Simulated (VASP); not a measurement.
A run of VASP 6.6.1 is set up as follows.

Contents of INCAR:

```
PREC     = Accurate       # precision mode
ENCUT    = 520            # plane-wave cutoff, eV
EDIFF    = 1E-6           # SCF threshold, eV
ISMEAR   = -1             # smearing method
SIGMA    = 0.05           # smearing width, eV
LREAL    = F              # projectors in reciprocal space
LASPH    = T              # aspherical terms in the spheres
NELM     = 150            # most SCF steps
ALGO     = Normal         # electronic algorithm
ISIF     = 2              # what is computed and relaxed
LWAVE    = F              # write WAVECAR
LCHARG   = T              # write CHGCAR
ISPIN    = 2              # spin polarisation
MAGMOM   = 0 2 0 0        # initial moments
LORBIT   = 11             # projections on sites
LMAXMIX  = 4              # l up to which the mixer works
LDAU     = T              # DFT+U
LDAUTYPE = 2            
LDAUL    = 2 2 -1         # shell
LDAUU    = 1 1 0          # U, eV
LDAUJ    = 0 0 0        
LDAUPRINT= 1            
GGA      = PE             # functional
LELF     = T              # ELF
LVHAR    = T            
NBANDS   = 30             # bands
```

The input KPOINTS:

```
regular mesh
0
Gamma
  10 10 10
```

File POSCAR:

```
VWC2
1.0
    1.5170411163      0.8758640969      4.9338931930
   -1.5170411163      0.8758640969      4.9338931930
    0.0000000000     -1.7517281937      4.9338931930
W V C
1 1 2
Direct
    0.0000000000      0.0000000000      0.0000000000
    0.5000000000      0.5000000000      0.5000000000
    0.2464940000      0.2464940000      0.2464940000
    0.7535060000      0.7535060000      0.7535060000
```

Potentials or basis: VASP PAW PBE potentials, release 64 (W_sv, V_sv, C).

The run is started by

```bash
$ cat potpaw_PBE.64/W_sv/POTCAR potpaw_PBE.64/V_sv/POTCAR potpaw_PBE.64/C/POTCAR > POTCAR
$ mpirun -np 1 vasp_std > vasp.out
```

Question: Estimate the pressure.

Answer: 0.7 GPa.

Question: Estimate the largest force.

Answer: 0.085 eV/Å.

Question: What does it give for the net moment?

Answer: 0.01 μB per cell.

Forces in eV/Å, atoms in the order of the input:
```
W    0.000  0.000  0.000
V    0.000  0.000  0.000
C    0.000  0.000  0.085
C    0.000  0.000 -0.085
```

Caveat: the moments typed at the start vanished in this run; the U is typed as a test and isn't derived for this compound. The state reached can hang on the start; a lower one may exist.

Timing: the PBE+U single point behind this (4 atoms in its input) took 15 min (wall time) on one MPI rank of Intel Xeon 6975P-C (Granite Rapids). The host was shared with other jobs.
